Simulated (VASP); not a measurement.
Here is a VASP 6.6.1 calculation.

File INCAR:

```
SYSTEM = Ge
PREC     = Accurate       ! precision mode
ENCUT    = 520            ! plane-wave cutoff, eV
EDIFF    = 1E-6           ! SCF threshold, eV
ISMEAR   = 0              ! smearing method
SIGMA    = 0.15           ! smearing width, eV
LREAL    = .False.        ! projectors in reciprocal space
LASPH    = .True.         ! aspherical terms in the spheres
NELM     = 60             ! most SCF steps
ALGO     = Fast           ! electronic algorithm
ISIF     = 2              ! what is computed and relaxed
LWAVE    = .False.        ! write WAVECAR
LCHARG   = .True.         ! write CHGCAR
GGA      = CA             ! functional
LELF     = .True.         ! ELF
LVHAR    = .True.       
NBANDS   = 66             ! bands
```

Contents of KPOINTS:

```
regular mesh
0
Gamma
  9 9 9
  0 0 0
```

File POSCAR:

```
Ge
1.0
    4.9777000000      2.8738764349      1.7502000000
   -4.9777000000      2.8738764349      1.7502000000
    0.0000000000     -5.7477528699      1.7502000000
Ge
8
Direct
    0.7160372198      0.7160372198      0.7160372198
    0.2839627802      0.2839627802      0.2839627802
    0.0289443365      0.7253625346      0.5322921793
    0.5322921793      0.0289443365      0.7253625346
    0.7253625346      0.5322921793      0.0289443365
    0.9710556635      0.2746374654      0.4677078207
    0.4677078207      0.9710556635      0.2746374654
    0.2746374654      0.4677078207      0.9710556635
```

Potentials or basis: VASP PAW LDA potentials, release 64 (Ge_d).

The run is started by

```bash
$ cat potpaw_LDA.64/Ge_d/POTCAR > POTCAR
$ mpirun -np 1 vasp_std > vasp.out
```

**Question.** Estimate the pressure.

**Answer.** 7.3 GPa.

**Question.** What does it give for the largest force?

**Answer.** 2.069 eV/Å.

**Question.** What does it give for the band gap on the k mesh?

**Answer.** Zero (bands 56 and 57 overlap by 0.42 eV).

Forces in eV/Å, atoms in the order of the input:
```
Ge   0.000  0.000  2.069
Ge   0.000  0.000 -2.069
Ge  -0.133 -0.950  0.087
Ge   0.889  0.360  0.087
Ge  -0.756  0.590  0.087
Ge   0.133  0.950 -0.087
Ge  -0.889 -0.360 -0.087
Ge   0.756 -0.590 -0.087
```

Caveat: the stress differs along the axes, from 1 to 21 GPa; semilocal functionals underestimate gaps, and a narrow one can read as zero; forces of over 1 eV/Å act on the atoms, so gaps and moduli don't describe the material at rest.

Time and hardware: the LDA single point behind this (8 atoms in its input) took 46 min on one MPI rank of virtual AMD Turin. The host was shared with other jobs, which can slow a run.
